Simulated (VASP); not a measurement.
# Au (Fm-3m) in VASP: notebook

Au is run at these levels: PBE; tasks: single point.

Everything below comes from runs of VASP 6.6.1. Logs are shortened: lines on timing, memory, paths and dates and some standing lists are left out, and cuts for length are marked.

### 1 The cell of the first run

The structure is cubic, space group Fm-3m (No. 225). Conventional cell: a = 3.440 Å, b = 3.440 Å, c = 3.440 Å, α = 90.00°, β = 90.00°, γ = 90.00°. Within 3.2 Å of Au (site symmetry m-3m) lie 12 Au at 2.43 Å.

### 2 Single point, PBE (10.17 Å³/atom)

The input, INCAR:

```
PREC = Accurate
ENCUT = 500
EDIFF = 1E-6
ISMEAR = 0
SIGMA = 0.05
LREAL = False
LASPH = True
NELM = 120
ALGO = Normal
ISIF = 2
LWAVE = False
LCHARG = True
GGA = PE
LELF = True
LVHAR = True
NBANDS = 12
GGA_COMPAT = False
```

The input, KPOINTS:

```
regular mesh
0
Gamma
  22 22 22
```

The input, POSCAR:

```
Au
1.0
    0.0000000000      1.7197592046      1.7197592046
    1.7197592046      0.0000000000      1.7197592046
    1.7197592046      1.7197592046      0.0000000000
Au
1
Direct
    0.0000000000      0.0000000000      0.0000000000
```

Potentials or basis: VASP PAW PBE potentials, release 64 (Au).

Started as:

```bash
$ cat potpaw_PBE.64/Au/POTCAR > POTCAR
$ mpirun -np 1 vasp_std > vasp.out
```

OUTCAR:

```text
PREC = Accurate
   ENCUT = 500
   EDIFF = 1E-6
   ISMEAR = 0
   LREAL = False
   LASPH = True
   NELM = 120
   ISIF = 2
   GGA = PE

 ion  position               nearest neighbor table
   1  0.000  0.000  0.000-

  LATTYP: Found a face centered cubic cell.
 ALAT       =     3.4395184092

  Lattice vectors:

 A1 = (   0.0000000000,   1.7197592046,   1.7197592046)
 A2 = (   1.7197592046,   0.0000000000,   1.7197592046)
 A3 = (   1.7197592046,   1.7197592046,   0.0000000000)

Analysis of symmetry for initial positions (statically):
=====================================================================
 Subroutine PRICEL returns:
 Original cell was already a primitive cell.

 Routine SETGRP: Setting up the symmetry group for a
 face centered cubic supercell.

 Subroutine GETGRP returns: Found 48 space group operations
 (whereof 48 operations were pure point group operations)
 out of a pool of 48 trial point group operations.

The static configuration has the point symmetry O_h .

Analysis of symmetry for dynamics (positions and initial velocities):
=====================================================================
 Subroutine PRICEL returns:
 Original cell was already a primitive cell.

 Routine SETGRP: Setting up the symmetry group for a
 face centered cubic supercell.

 Subroutine GETGRP returns: Found 48 space group operations
 (whereof 48 operations were pure point group operations)
 out of a pool of 48 trial point group operations.

The dynamic configuration has the point symmetry O_h .

 Subroutine INISYM returns: Found 48 space group operations
 (whereof 48 operations are pure point group operations),
 and found     1 'primitive' translations

----------------------------------------------------------------------------------------

                                     Primitive cell

  volume of cell :      10.1726

  direct lattice vectors                    reciprocal lattice vectors
     0.000000000  1.719759205  1.719759205    -0.290738377  0.290738377  0.290738377
     1.719759205  0.000000000  1.719759205     0.290738377 -0.290738377  0.290738377
     1.719759205  1.719759205  0.000000000     0.290738377  0.290738377 -0.290738377

  length of vectors
     2.432106791  2.432106791  2.432106791     0.503573641  0.503573641  0.503573641

  position of ions in fractional coordinates (direct lattice)
     0.000000000  0.000000000  0.000000000

  ion indices of the primitive-cell ions
   primitive index   ion index
                 1           1

----------------------------------------------------------------------------------------

 KPOINTS: regular mesh

Automatic generation of k-mesh.
 Grid dimensions read from file:
 generate k-points for:   22   22   22

 Generating k-lattice:

  Cartesian coordinates                     Fractional coordinates (reciprocal lattice)
    -0.013215381  0.013215381  0.013215381     0.045454545  0.000000000  0.000000000
     0.013215381 -0.013215381  0.013215381     0.000000000  0.045454545  0.000000000
     0.013215381  0.013215381 -0.013215381     0.000000000  0.000000000  0.045454545

  Length of vectors
     0.022889711  0.022889711  0.022889711

  Shift w.r.t. Gamma in fractional coordinates (k-lattice)
     0.000000000  0.000000000  0.000000000

 Subroutine IBZKPT returns following result:
 ===========================================

 Found    328 irreducible k-points:

 Following reciprocal coordinates:
            Coordinates               Weight
  0.000000  0.000000  0.000000      1.000000
  0.045455  0.000000  0.000000      8.000000
  0.090909  0.000000  0.000000      8.000000
  0.136364  0.000000  0.000000      8.000000
  0.181818  0.000000  0.000000      8.000000
  0.227273  0.000000  0.000000      8.000000
[... 16 lines left out ...]
  0.500000  0.045455  0.000000     24.000000
 -0.454545  0.045455  0.000000     24.000000
 [... further k-points ...]
   k-points           NKPTS =    328   k-points in BZ     NKDIM =    328   number of bands    NBANDS=     12
   number of dos      NEDOS =    301   number of ions     NIONS =      1
   total plane-waves  NPLWV =   5832
   dimension x,y,z NGX =    18 NGY =   18 NGZ =   18
   dimension x,y,z NGXF=    36 NGYF=   36 NGZF=   36
   ions per type =               1
   NGX,Y,Z   is equivalent  to a cutoff of  12.30, 12.30, 12.30 a.u.
   NGXF,Y,Z  is equivalent  to a cutoff of  24.61, 24.61, 24.61 a.u.
 SYSTEM =  unknown system
   PREC   = accura    normal or accurate (medium, high low for compatibility)
   ISTART =      0    job   : 0-new  1-cont  2-samecut
   ICHARG =      2    charge: 1-file 2-atom 10-const
   ISPIN  =      1    spin polarized calculation?
   LNONCOLLINEAR =      F non collinear calculations
   LSORBIT =      F    spin-orbit coupling
   LASPH  =      T    aspherical Exc in radial PAW
   ENCUT  =  500.0 eV  36.75 Ry    6.06 a.u.   4.43  4.43  4.43*2*pi/ulx,y,z
   NELM   =    120;   NELMIN=  2; NELMDL= -5     # of ELM steps
   EDIFF  = 0.1E-05   stopping-criterion for ELM
   LREAL  =      F    real-space projection
   EDIFFG = 0.1E-04   stopping-criterion for IOM
   NSW    =      0    number of steps for IOM
   IBRION =     -1    ionic relax: 0-MD 1-quasi-New 2-CG
   NFREE  =      0    steps in history (QN), initial steepest desc. (CG)
   ISIF   =      2    stress and relaxation
   ISYM   =      2    0-nonsym 1-usesym 2-fastsym
   POTIM  = 0.5000    time-step for ionic-motion
   TEBEG  =    0.0;   TEEND  =   0.0 temperature during run
   PSTRESS=    0.0 pullay stress
   NELECT =      11.0000    total number of electrons
   NUPDOWN=      -1.0000    fix difference up-down
   EMIN   =  10.00;   EMAX   =-10.00  energy-range for DOS
   EFERMI =   0.00;   METHOD = LEGACY
   ISMEAR =     0;   SIGMA  =   0.05  broadening in eV -4-tet -1-fermi 0-gaus
   EFERMI_NEDOS =   21; number of points for ismear=-14 and -15
   IALGO  =     38    algorithm
   IMIX   =      4    mixing-type and parameters
     AMIX     =   0.40;   BMIX     =  1.00
     AMIX_MAG =   1.60;   BMIX_MAG =  1.00
  volume/ion in A,a.u.               =      10.17        68.65
  Fermi-wavevector in a.u.,A,eV,Ry     =   1.680331  3.175365 38.416201  2.823511
  Thomas-Fermi vector in A             =   2.764084
   LORBIT       =      0    0 simple, 1 ext, 2 COOP (PROOUT), +10 PAW based schemes
   GGA     = PE    functional components
   LHFCALC =     F    Hartree Fock is set to
   AEXX    =    0.0000 exact exchange contribution
   IVDW    =     0    specifies the selected vdW correction
   LEPSILON=     F    determine dielectric tensor
   LRPA    =     F    only Hartree local field effects (RPA)
 non-spin polarized calculation
 Gauss-broadening in eV      SIGMA  =   0.05
  energy-cutoff  :      500.00
  volume of cell :       10.17
 maximum number of plane-waves:       271
 NGX is ok and might be reduce to    18

 number of electron      11.0000000 magnetization

 Free energy of the ion-electron system (eV)
  ---------------------------------------------------
  ext. energy  EPLUGINS =         0.00000000
  ---------------------------------------------------
  free energy    TOTEN  =         2.03073859 eV

  energy without entropy =        2.03116084  energy(sigma->0) =        2.03094972

 E-fermi :  21.7242     XC(G=0): -15.9994

 val. band max:       21.7159121181   @ k =  -0.2727   0.2273   0.0909
 cond. band min:      21.7454410261   @ k =  -0.2727   0.2273   0.0455
 fundamental gap:      0.0295289080
 Fermi energy:        21.7242326588

 k-point     1 :       0.0000    0.0000    0.0000
  band No.  band energies     occupation
      1       4.2893      2.00000
      2      12.1924      2.00000
      3      12.1924      2.00000
      4      12.1924      2.00000
      5      15.8345      2.00000
      6      15.8345      2.00000
      7      32.9590      0.00000
      8      40.1965      0.00000
      9      40.1965      0.00000
     10      40.1965      0.00000
     11      47.1472      0.00000
     12      56.6919      0.00000

 k-point     2 :       0.0455    0.0000    0.0000
  band No.  band energies     occupation
      1       4.4122      2.00000
      2      12.1248      2.00000
      3      12.2469      2.00000
      4      12.2469      2.00000
      5      15.7946      2.00000
      6      15.7946      2.00000
      7      33.1825      0.00000
      8      39.6562      0.00000
      9      40.4112      0.00000
     10      40.4112      0.00000
     11      47.8518      0.00000
     12      56.6341      0.00000

 k-point     3 :       0.0909    0.0000    0.0000
  band No.  band energies     occupation
      1       4.7697      2.00000
      2      11.9461      2.00000
      3      12.3970      2.00000
      4      12.3970      2.00000
      5      15.6957      2.00000
      6      15.6957      2.00000
      7      33.8168      0.00000
      8      38.4622      0.00000
      9      41.0442      0.00000
     10      41.0442      0.00000
     11      49.4923      0.00000
     12      56.1444      0.00000
[... 286 lines left out ...]
 k-point    23 :       0.5000    0.0455    0.0000
  band No.  band energies     occupation
      1       7.1921      2.00000
      2      11.9139      2.00000
      3      12.1133      2.00000
      4      16.6176      2.00000
      5      18.7507      2.00000
      6      19.5053      2.00000
      7      28.2423      0.00000
      8      32.9062      0.00000
      9      41.0894      0.00000
     10      41.1533      0.00000
     11      54.9767      0.00000
     12      55.3423      0.00000

 k-point    24 :      -0.4545    0.0455    0.0000
  band No.  band energies     occupation
      1       7.2020      2.00000
      2      11.9417      2.00000
      3      12.1106      2.00000
      4      16.5360      2.00000
      5      18.5515      2.00000
      6      19.5218      2.00000
      7      28.4108      0.00000
      8      32.9814      0.00000
      9      40.9988      0.00000
     10      41.4646      0.00000
     11      54.2888      0.00000
     12      55.4128      0.00000

 [... further k-points ...]

------------------------ aborting loop because EDIFF is reached ----------------------------------------

  FORCE on cell =-STRESS in cart. coord.  units (eV):
  Direction    XX          YY          ZZ          XY          YZ          ZX
  --------------------------------------------------------------------------------------
  -------------------------------------------------------------------------------------
  Total       25.0048864     25.0048864     25.0048864     -0.0000000      0.0000000     -0.0000000
  in kB     3938.2433157   3938.2433157   3938.2433157     -0.0000000      0.0000000     -0.0000000
  external PRESSURE =    3938.2433157 kB  Pullay stress =       0.0000000 kB

 VOLUME and BASIS-vectors are now :
 -----------------------------------------------------------------------------
  energy-cutoff  :      500.00
  volume of cell :       10.17
      direct lattice vectors                 reciprocal lattice vectors
     0.000000000  1.719759205  1.719759205    -0.290738377  0.290738377  0.290738377
     1.719759205  0.000000000  1.719759205     0.290738377 -0.290738377  0.290738377
     1.719759205  1.719759205  0.000000000     0.290738377  0.290738377 -0.290738377

 POSITION                                       TOTAL-FORCE (eV/Angst)
 -----------------------------------------------------------------------------------
      0.00000      0.00000      0.00000         0.000000      0.000000      0.000000
 -----------------------------------------------------------------------------------
    total drift:                                0.000000     -0.000000     -0.000000

  FREE ENERGIE OF THE ION-ELECTRON SYSTEM (eV)
  ---------------------------------------------------
  free  energy   TOTEN  =         2.0307385898 eV

  energy  without entropy=        2.0311608420  energy(sigma->0) =        2.03094972
```

Wall time 64 s (1 thread of Intel Xeon 8481C, shared host); peak memory 0.15 GiB.

What came out:

```yaml
Free_energy: 2.0307 eV
Pressure: 393.8 GPa
Band_gap_on_the_k_mesh: zero (an odd number of electrons rules out a gap without spin polarisation)
```

Levels at points of the mesh, in eV from the Fermi level:
| k point | band 4 | band 5 | band 6 | band 7 | band 8 | band 9 |
| --- | --- | --- | --- | --- | --- | --- |
| (0.00, 0.00, 0.00) | -9.53 | -5.89 | -5.89 | 11.23 | 18.47 | 18.47 |
| (0.50, 0.00, 0.00) | -4.30 | -2.98 | -2.98 | 6.54 | 10.93 | 19.41 |
| (0.50, 0.50, 0.00) | -2.15 | -2.15 | -1.02 | 10.50 | 10.50 | 11.07 |

Caveat: the cell stands under pressure; spin-orbit coupling is left out, which moves the levels of the heavy elements.

### 3 Single point, PBE (14.41 Å³/atom)

This run uses another cell than the first one, of 14.41 Å³/atom.

The input, INCAR:

```
PREC     = Accurate       # precision mode
ENCUT    = 500            # plane-wave cutoff, eV
EDIFF    = 1E-6           # SCF threshold, eV
ISMEAR   = 0              # smearing method
SIGMA    = 0.05           # smearing width, eV
LREAL    = F              # projectors in reciprocal space
LASPH    = T              # aspherical terms in the spheres
NELM     = 120            # most SCF steps
ALGO     = Normal         # electronic algorithm
ISIF     = 2              # what is computed and relaxed
LWAVE    = F              # write WAVECAR
LCHARG   = F              # write CHGCAR
GGA      = PE             # functional
NBANDS   = 12             # bands
GGA_COMPAT= F
```

The input, KPOINTS:

```
Automatic mesh
0
Gamma
  22 22 22
```

The input, POSCAR:

```
Au
1.0
    0.0000000000      1.9314799356      1.9314799356
    1.9314799356      0.0000000000      1.9314799356
    1.9314799356      1.9314799356      0.0000000000
Au
1
Direct
    0.0000000000      0.0000000000      0.0000000000
```

Potentials or basis: VASP PAW PBE potentials, release 64 (Au).

Started as:

```bash
$ cat potpaw_PBE.64/Au/POTCAR > POTCAR
$ mpirun -np 1 vasp_std > vasp.out
```

OUTCAR:

```text
PREC = Accurate
   ENCUT = 500
   EDIFF = 1E-6
   ISMEAR = 0
   LREAL = F
   LASPH = T
   NELM = 120
   ISIF = 2
   GGA = PE

 ion  position               nearest neighbor table
   1  0.000  0.000  0.000-

  LATTYP: Found a face centered cubic cell.
 ALAT       =     3.8629598712

  Lattice vectors:

 A1 = (   0.0000000000,   1.9314799356,   1.9314799356)
 A2 = (   1.9314799356,   0.0000000000,   1.9314799356)
 A3 = (   1.9314799356,   1.9314799356,   0.0000000000)
[... 537 lines left out ...]
     11      39.8737      0.00000
     12      40.1827      0.00000

 [... further k-points ...]

------------------------ aborting loop because EDIFF is reached ----------------------------------------

  FORCE on cell =-STRESS in cart. coord.  units (eV):
  Direction    XX          YY          ZZ          XY          YZ          ZX
  --------------------------------------------------------------------------------------
  -------------------------------------------------------------------------------------
  Total        5.2269294      5.2269294      5.2269294     -0.0000000      0.0000000      0.0000000
  in kB      581.1076867    581.1076867    581.1076867     -0.0000000      0.0000000      0.0000000
  external PRESSURE =     581.1076867 kB  Pullay stress =       0.0000000 kB

 VOLUME and BASIS-vectors are now :
 -----------------------------------------------------------------------------
  energy-cutoff  :      500.00
  volume of cell :       14.41
      direct lattice vectors                 reciprocal lattice vectors
     0.000000000  1.931479936  1.931479936    -0.258868855  0.258868855  0.258868855
     1.931479936  0.000000000  1.931479936     0.258868855 -0.258868855  0.258868855
     1.931479936  1.931479936  0.000000000     0.258868855  0.258868855 -0.258868855

 POSITION                                       TOTAL-FORCE (eV/Angst)
 -----------------------------------------------------------------------------------
      0.00000      0.00000      0.00000        -0.000000     -0.000000     -0.000000
 -----------------------------------------------------------------------------------
    total drift:                                0.000000      0.000000      0.000000

  FREE ENERGIE OF THE ION-ELECTRON SYSTEM (eV)
  ---------------------------------------------------
  free  energy   TOTEN  =        -2.7176667212 eV

  energy  without entropy=       -2.7174142797  energy(sigma->0) =       -2.71754050
```

stdout:

```text
POSCAR found type information on POSCAR Au
 POSCAR found :  1 types and       1 ions
 scaLAPACK will be used
 LDA part: xc-table for (Slater+PW92), standard interpolation
 POSCAR, INCAR and KPOINTS ok, starting setup
 FFT: planning ... GRIDC
 FFT: planning ... GRID_SOFT
 FFT: planning ... GRID
 WAVECAR not read
 entering main loop
```

Run time: 34 s. Hardware: 1 thread of Intel Xeon (Emerald Rapids), shared host; peak memory 0.17 GiB.

Results:

```yaml
Free_energy: -2.7177 eV
Pressure: 58.1 GPa
Band_gap_on_the_k_mesh: zero (an odd number of electrons rules out a gap without spin polarisation)
```

Levels at points of the mesh, in eV from the Fermi level:
```csv
k point,band 3,band 4,band 5,band 6,band 7,band 8,band 9,band 10
"(0.00, 0.00, 0.00)",-5.79,-5.79,-3.76,-3.76,14.05,19.03,19.03,19.03
"(0.50, 0.00, 0.00)",-5.86,-2.15,-2.15,-1.86,4.03,13.55,18.25,18.25
"(0.50, 0.50, 0.00)",-2.21,-1.72,-1.72,0.46,7.23,10.39,10.39,19.06
```

Caveat: the cell stands under pressure; spin-orbit coupling is left out, which moves the levels of the heavy elements.

(Part 1 of 2 ends here.)

The gap in the log of VASP goes by the Fermi energy; the results here count the filled bands.